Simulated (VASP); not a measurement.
## BeTe: single point with PBE

The system is BeTe.

```xyz
2
Lattice="0.0000 2.7700 2.7700 2.7700 0.0000 2.7700 2.7700 2.7700 0.0000" Properties=species:S:1:pos:R:3 pbc="T T T"
Be    0.1246    0.1246    0.0000
Te    1.3850    1.3850    1.3850
```

* Program: VASP 6.6.1
* Task: single point
* Functional: PBE
* Potentials or basis: VASP PAW PBE potentials, release 64 (Be, Te)
* Cutoff: 600 eV
* k mesh: 4 × 4 × 4
* Occupations: gaussian, width 0.01 eV
* Spin: no spin polarisation

```
Pressure               : 5.9 GPa
Largest force          : 1.437 eV/Å
Band gap on the k mesh : 1.28 eV, indirect (least direct gap 2.81 eV)
```

Forces on the atoms (eV/Å):
```
Be  -0.981 -0.981 -0.373
Te   0.981  0.981  0.373
```

Stress tensor (GPa, compression positive):
```
5.74 1.10 2.87
1.10 5.74 2.87
2.87 2.87 6.22
```

Levels at points of the mesh, in eV from the valence-band top:
| k point | band 1 | band 2 | band 3 | band 4 | band 5 | band 6 | band 7 | band 8 | band 9 |
| --- | --- | --- | --- | --- | --- | --- | --- | --- | --- |
| (0.00, 0.00, 0.00) | -13.13 | -1.08 | -0.45 | 0.00 | 2.81 | 3.00 | 3.48 | 3.74 | 7.86 |
| (0.50, 0.00, 0.00) | -11.66 | -6.36 | -2.13 | -1.25 | 2.64 | 3.46 | 4.74 | 7.26 | 10.59 |
| (0.00, 0.00, 0.50) | -11.68 | -6.15 | -2.06 | -1.51 | 2.62 | 3.49 | 4.29 | 7.11 | 11.09 |
| (0.50, 0.50, 0.50) | -11.64 | -6.56 | -1.87 | -1.41 | 2.80 | 3.92 | 4.63 | 7.45 | 9.93 |
| (0.50, 0.50, 0.00) | -11.12 | -5.91 | -3.33 | -3.24 | 1.29 | 2.05 | 9.50 | 9.64 | 11.07 |
| (0.00, 0.50, 0.50) | -11.12 | -5.88 | -3.48 | -3.16 | 1.28 | 2.11 | 9.34 | 9.78 | 11.08 |

It took 5.6 s on 1 thread of Intel(R) Xeon(R) 6975P-C (Granite Rapids), with other jobs on the host, peak memory 0.17 GiB.

Caveat: the k points lie up to 0.49 Å⁻¹ apart; spin-orbit coupling is left out, which moves the levels of the heavy elements; forces of over 1 eV/Å act on the atoms, so gaps and moduli don't describe the material at rest. A k mesh can miss the band edges.
